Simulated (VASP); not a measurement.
# C (Cmmm) in VASP: notebook

C is run at these levels: PBE+D3(BJ); tasks: single point.

Everything below comes from runs of VASP 6.6.1. Logs are shortened: lines on timing, memory, paths and dates and some standing lists are left out, and cuts for length are marked.

### Step 1. The cell of the first run

It takes space group Cmmm (No. 65, orthorhombic). Conventional cell: a = 2.444 Å, b = 4.233 Å, c = 3.542 Å, α = 90.00°, β = 90.00°, γ = 90.00°. C (site symmetry m2m) has 3 C at 1.33 to 1.45 Å within 1.8 Å.

### Step 2. Single point, PBE+D3(BJ) (atoms displaced along a vibrational mode, the cell strained)

INCAR

```
SYSTEM = C
  PREC = Accurate
  ENCUT = 520
  EDIFF = 1E-6
  ISMEAR = 0
  SIGMA = 0.15
  LREAL = .FALSE.
  LASPH = .TRUE.
  NELM = 60
  ALGO = Normal
  ISIF = 2
  LWAVE = .FALSE.
  LCHARG = .FALSE.
  GGA = PE
  IVDW = 12
  NBANDS = 11
```

KPOINTS

```
regular mesh
0
G
  21 21 12
  0 0 0
```

POSCAR

```
C
1.0
    2.4442033754      0.0000000000      0.0000000000
   -1.2221016877      2.1167422151      0.0000000000
    0.0000000000      0.0000000000      3.5423224241
C
2
Direct
    0.3427033926      0.6854067852      0.0000000000
    0.6572966074      0.3145932148      0.0000000000
```

Potentials or basis: VASP PAW PBE potentials, release 64 (C).

Command:

```sh
$ cat potpaw_PBE.64/C/POTCAR > POTCAR
$ mpirun -np 1 vasp_std > vasp.out
```

OUTCAR:

```text
SYSTEM = C
   PREC = Accurate
   ENCUT = 520
   EDIFF = 1E-6
   ISMEAR = 0
   LREAL = .FALSE.
   LASPH = .TRUE.
   NELM = 60
   ISIF = 2
   GGA = PE
   IVDW = 12
 IVDW          = 12

 ion  position               nearest neighbor table
   1  0.343  0.685  0.000-   2 1.33   2 1.45   2 1.45
   2  0.657  0.315  0.000-   1 1.33   1 1.45   1 1.45

  LATTYP: Found a hexagonal cell.
 ALAT       =     2.4442033754
 C/A-ratio  =     1.4492748270

  Lattice vectors:

 A1 = (   2.4442033754,   0.0000000000,   0.0000000000)
 A2 = (  -1.2221016877,   2.1167422151,   0.0000000000)
 A3 = (   0.0000000000,   0.0000000000,   3.5423224241)

Analysis of symmetry for initial positions (statically):
=====================================================================
 Subroutine PRICEL returns:
 Original cell was already a primitive cell.

 Routine SETGRP: Setting up the symmetry group for a
 hexagonal supercell.

 Subroutine GETGRP returns: Found  8 space group operations
 (whereof  8 operations were pure point group operations)
 out of a pool of 24 trial point group operations.

The static configuration has the point symmetry D_2h.

Analysis of symmetry for dynamics (positions and initial velocities):
=====================================================================
 Subroutine PRICEL returns:
 Original cell was already a primitive cell.

 Routine SETGRP: Setting up the symmetry group for a
 hexagonal supercell.

 Subroutine GETGRP returns: Found  8 space group operations
 (whereof  8 operations were pure point group operations)
 out of a pool of 24 trial point group operations.

The dynamic configuration has the point symmetry D_2h.

 Subroutine INISYM returns: Found  8 space group operations
 (whereof  8 operations are pure point group operations),
 and found     1 'primitive' translations

----------------------------------------------------------------------------------------

                                     Primitive cell

  volume of cell :      18.3271

  direct lattice vectors                    reciprocal lattice vectors
     2.444203375  0.000000000  0.000000000     0.409131257  0.236212042  0.000000000
    -1.222101688  2.116742215  0.000000000     0.000000000  0.472424083  0.000000000
     0.000000000  0.000000000  3.542322424     0.000000000  0.000000000  0.282300672

  length of vectors
     2.444203375  2.444203375  3.542322424     0.472424083  0.472424083  0.282300672

  position of ions in fractional coordinates (direct lattice)
     0.342703393  0.685406785  0.000000000
     0.657296607  0.314593215  0.000000000

  ion indices of the primitive-cell ions
   primitive index   ion index
                 1           1
                 2           2

----------------------------------------------------------------------------------------

 KPOINTS: regular mesh

Automatic generation of k-mesh.
 Grid dimensions read from file:
 generate k-points for:   21   21   12

 Generating k-lattice:

  Cartesian coordinates                     Fractional coordinates (reciprocal lattice)
     0.019482441  0.011248192  0.000000000     0.047619048  0.000000000  0.000000000
     0.000000000  0.022496385  0.000000000     0.000000000  0.047619048  0.000000000
     0.000000000  0.000000000  0.023525056     0.000000000  0.000000000  0.083333333

  Length of vectors
     0.022496385  0.022496385  0.023525056

  Shift w.r.t. Gamma in fractional coordinates (k-lattice)
     0.000000000  0.000000000  0.000000000

 Subroutine IBZKPT returns following result:
 ===========================================

 Found    847 irreducible k-points:

 Following reciprocal coordinates:
            Coordinates               Weight
  0.000000  0.000000  0.000000      1.000000
  0.047619 -0.000000  0.000000      4.000000
  0.000000  0.047619  0.000000      2.000000
  0.095238 -0.000000  0.000000      4.000000
  0.000000  0.095238  0.000000      2.000000
  0.142857 -0.000000  0.000000      4.000000
[... 16 lines left out ...]
 -0.095238  0.047619  0.000000      2.000000
  0.095238  0.047619  0.000000      4.000000
 [... further k-points ...]
   k-points           NKPTS =    847   k-points in BZ     NKDIM =    847   number of bands    NBANDS=     11
   number of dos      NEDOS =    301   number of ions     NIONS =      2
   total plane-waves  NPLWV =   9072
   dimension x,y,z NGX =    18 NGY =   18 NGZ =   28
   dimension x,y,z NGXF=    36 NGYF=   36 NGZF=   56
   ions per type =               2
   NGX,Y,Z   is equivalent  to a cutoff of  12.24, 12.24, 13.14 a.u.
   NGXF,Y,Z  is equivalent  to a cutoff of  24.49, 24.49, 26.28 a.u.
 SYSTEM =  C
   PREC   = accura    normal or accurate (medium, high low for compatibility)
   ISTART =      0    job   : 0-new  1-cont  2-samecut
   ICHARG =      2    charge: 1-file 2-atom 10-const
   ISPIN  =      1    spin polarized calculation?
   LNONCOLLINEAR =      F non collinear calculations
   LSORBIT =      F    spin-orbit coupling
   LASPH  =      T    aspherical Exc in radial PAW
   ENCUT  =  520.0 eV  38.22 Ry    6.18 a.u.   4.54  4.54  6.59*2*pi/ulx,y,z
   NELM   =     60;   NELMIN=  2; NELMDL= -5     # of ELM steps
   EDIFF  = 0.1E-05   stopping-criterion for ELM
   LREAL  =      F    real-space projection
[... 7 lines left out ...]
   TEBEG  =    0.0;   TEEND  =   0.0 temperature during run
   PSTRESS=    0.0 pullay stress
   NELECT =       8.0000    total number of electrons
   NUPDOWN=      -1.0000    fix difference up-down
   EMIN   =  10.00;   EMAX   =-10.00  energy-range for DOS
   EFERMI =   0.00;   METHOD = LEGACY
   ISMEAR =     0;   SIGMA  =   0.15  broadening in eV -4-tet -1-fermi 0-gaus
   EFERMI_NEDOS =   21; number of points for ismear=-14 and -15
   IALGO  =     38    algorithm
   IMIX   =      4    mixing-type and parameters
     AMIX     =   0.40;   BMIX     =  1.00
     AMIX_MAG =   1.60;   BMIX_MAG =  1.00
  volume/ion in A,a.u.               =       9.16        61.84
  Fermi-wavevector in a.u.,A,eV,Ry     =   1.241863  2.346781 20.983228  1.542224
  Thomas-Fermi vector in A             =   2.376242
   LORBIT       =      0    0 simple, 1 ext, 2 COOP (PROOUT), +10 PAW based schemes
   GGA     = PE    functional components
   LHFCALC =     F    Hartree Fock is set to
   AEXX    =    0.0000 exact exchange contribution
   IVDW    =    12    specifies the selected vdW correction
   LEPSILON=     F    determine dielectric tensor
   LRPA    =     F    only Hartree local field effects (RPA)
 non-spin polarized calculation
 Gauss-broadening in eV      SIGMA  =   0.15
  energy-cutoff  :      520.00
  volume of cell :       18.33
 maximum number of plane-waves:       506
   NGX =  9   NGY =  9   NGZ = 13

 number of electron       8.0000001 magnetization

 Free energy of the ion-electron system (eV)
  ---------------------------------------------------
  ext. energy  EPLUGINS =         0.00000000
  ---------------------------------------------------
  free energy    TOTEN  =       -18.22067233 eV

  energy without entropy =      -18.22000695  energy(sigma->0) =      -18.22033964

 E-fermi :   4.3223     XC(G=0):  -9.9789

 val. band max:        4.2793816472   @ k =  -0.2857  -0.3810   0.0833
 cond. band min:       4.3460994690   @ k =  -0.2857  -0.3810   0.5000
 fundamental gap:      0.0667178218
 Fermi energy:         4.3223305355

 k-point     1 :       0.0000    0.0000    0.0000
  band No.  band energies     occupation
      1     -15.4470      2.00000
      2      -2.6553      2.00000
      3       0.2012      2.00000
      4       2.5999      2.00000
      5       8.1712      0.00000
      6      11.2886      0.00000
      7      14.3198      0.00000
      8      16.3366      0.00000
      9      17.4730      0.00000
     10      26.8689      0.00000
     11      28.1724      0.00000

 k-point     2 :       0.0476   -0.0000    0.0000
  band No.  band energies     occupation
      1     -15.3921      2.00000
      2      -2.5928      2.00000
      3       0.0774      2.00000
      4       2.3668      2.00000
      5       8.2369      0.00000
      6      11.3817      0.00000
      7      14.5431      0.00000
      8      16.1603      0.00000
      9      17.5343      0.00000
     10      27.0359      0.00000
     11      28.0638      0.00000

 k-point     3 :       0.0000    0.0476    0.0000
  band No.  band energies     occupation
      1     -15.3930      2.00000
      2      -2.5900      2.00000
      3       0.0199      2.00000
      4       2.4286      2.00000
      5       8.2394      0.00000
      6      11.5801      0.00000
      7      14.2599      0.00000
      8      16.1276      0.00000
      9      17.5906      0.00000
     10      27.0632      0.00000
     11      28.1621      0.00000

 k-point     4 :       0.0952   -0.0000    0.0000
  band No.  band energies     occupation
      1     -15.2278      2.00000
      2      -2.4060      2.00000
      3      -0.2841      2.00000
      4       1.7425      2.00000
      5       8.4358      0.00000
      6      11.6035      0.00000
      7      15.1702      0.00000
      8      15.6503      0.00000
      9      17.7437      0.00000
     10      27.4785      0.00000
     11      27.7024      0.00000

 k-point     5 :       0.0000    0.0952    0.0000
  band No.  band energies     occupation
      1     -15.2312      2.00000
      2      -2.3943      2.00000
      3      -0.4988      2.00000
      4       1.9787      2.00000
      5       8.4437      0.00000
      6      12.3884      0.00000
      7      14.0849      0.00000
      8      15.5307      0.00000
      9      17.9304      0.00000
     10      27.5981      0.00000
     11      28.0514      0.00000
[... 211 lines left out ...]
 k-point    21 :       0.0000    0.4762    0.0000
  band No.  band energies     occupation
      1     -10.2443      2.00000
      2      -9.2122      2.00000
      3      -1.6012      2.00000
      4       3.0104      2.00000
      5       5.9236      0.00000
      6      12.1466      0.00000
      7      14.8155      0.00000
      8      16.0916      0.00000
      9      23.7813      0.00000
     10      23.8193      0.00000
     11      28.6313      0.00000

 k-point    22 :       0.0476    0.0476    0.0000
  band No.  band energies     occupation
      1     -15.2842      2.00000
      2      -2.4624      2.00000
      3      -0.2730      2.00000
      4       2.0543      2.00000
      5       8.3742      0.00000
      6      11.9084      0.00000
      7      14.4324      0.00000
      8      15.7563      0.00000
      9      17.7812      0.00000
     10      27.3964      0.00000
     11      28.0117      0.00000

 k-point    23 :      -0.0952    0.0476    0.0000
  band No.  band energies     occupation
      1     -15.2816      2.00000
      2      -2.4709      2.00000
      3      -0.1090      2.00000
      4       1.8807      2.00000
      5       8.3657      0.00000
      6      11.3902      0.00000
      7      15.2049      0.00000
      8      15.8489      0.00000
      9      17.6079      0.00000
     10      27.3174      0.00000
     11      27.7135      0.00000

 k-point    24 :       0.0952    0.0476    0.0000
  band No.  band energies     occupation
      1     -15.0664      2.00000
      2      -2.2116      2.00000
      3      -0.7735      2.00000
      4       1.3510      2.00000
      5       8.6445      0.00000
      6      12.2184      0.00000
      7      15.0419      0.00000
      8      15.0862      0.00000
      9      18.1584      0.00000
     10      27.5362      0.00000
     11      27.9032      0.00000

 [... further k-points ...]

------------------------ aborting loop because EDIFF is reached ----------------------------------------

 Edisp (eV)   -0.29315

 E8    (eV) :    -0.0824

  FORCE on cell =-STRESS in cart. coord.  units (eV):
  Direction    XX          YY          ZZ          XY          YZ          ZX
  --------------------------------------------------------------------------------------
  -------------------------------------------------------------------------------------
  Total       0.65132     3.04477     0.00596     0.00000     0.00000     0.00000
  in kB      56.93938   266.17767     0.52083     0.00000     0.00000     0.00000
  external pressure =      107.88 kB  Pullay stress =        0.00 kB

 VOLUME and BASIS-vectors are now :
 -----------------------------------------------------------------------------
  energy-cutoff  :      520.00
  volume of cell :       18.33
      direct lattice vectors                 reciprocal lattice vectors
     2.444203375  0.000000000  0.000000000     0.409131257  0.236212042  0.000000000
    -1.222101688  2.116742215  0.000000000     0.000000000  0.472424083  0.000000000
     0.000000000  0.000000000  3.542322424     0.000000000  0.000000000  0.282300672

 POSITION                                       TOTAL-FORCE (eV/Angst)
 -----------------------------------------------------------------------------------
      0.00000      1.45083      0.00000        -0.000000     -4.981347     -0.000000
      1.22210      0.66591      0.00000         0.000000      4.981347      0.000000
 -----------------------------------------------------------------------------------
    total drift:                                0.000000     -0.000000      0.000000

  FREE ENERGIE OF THE ION-ELECTRON SYSTEM (eV)
  ---------------------------------------------------
  free  energy   TOTEN  =       -18.5138242471 eV

  energy  without entropy=      -18.5131588632  energy(sigma->0) =      -18.51349156
```

Wall time 64 s (1 thread of Intel Xeon Platinum 8559C (Emerald Rapids), shared host); peak memory 0.24 GiB.

What came out:

```
Free energy                : -18.5138 eV
Pressure                   : 10.8 GPa
Largest force              : 4.981 eV/Å
Band gap on the k mesh     : zero (bands 4 and 5 overlap by 0.14 eV)
Dispersion energy per atom : -0.147 eV
```

Forces in eV/Å, atoms in the order of the input:
```
C    0.000 -4.981  0.000
C    0.000  4.981  0.000
```

Levels at points of the mesh, in eV from the Fermi level:
```tsv
k point	band 2	band 3	band 4	band 5	band 6	band 7
(0.00, 0.00, 0.00)	-6.98	-4.12	-1.72	3.85	6.97	10.00
(0.00, 0.00, 0.50)	-8.44	-4.10	-1.70	7.02	9.29	10.08
```

Caveat: the cell differs from its parent crystal (atoms displaced along a vibrational mode, the cell strained); the stress differs along the axes, from 0 to 27 GPa; forces of over 1 eV/Å act on the atoms, so gaps and moduli don't describe the material at rest.

(Part 1 of 2 ends here.)

The gap in the log of VASP goes by the Fermi energy; the results here count the filled bands.